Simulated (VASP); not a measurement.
K, 1 atom in the cell. The typed cell holds 1 atom: a = 4.234 Å, b = 4.402 Å, c = 4.296 Å, α = 90.62°, β = 89.05°, γ = 88.30°. 

- Program: VASP 6.6.1
- Task: single point
- Functional: PBE
- Potentials or basis: VASP PAW PBE potentials, release 64 (K_sv)
- Cutoff: 520 eV
- k mesh: 6 × 6 × 6
- Occupations: fermi-dirac, width 0.05 eV
- Spin: no spin polarisation
- Dipole correction: no
- Further INCAR settings: ALGO = Fast; EDIFF = 1e-07; NBANDS = 10

Potentials or basis: VASP PAW PBE potentials, release 64 (K_sv).

Launch:

```bash
$ cat potpaw_PBE.64/K_sv/POTCAR > POTCAR
$ mpirun -np 1 vasp_std > vasp.out
```

Hardware: 1 thread of AMD EPYC 7R13 Processor (Zen 3), on a shared host.

Q: Estimate the wall time of this run.

A: Wall time 60 s on 1 thread of AMD EPYC 7R13 Processor (Zen 3), on a shared host, peak memory 0.2 GiB. Counts: scf iterations 14, k points 112.
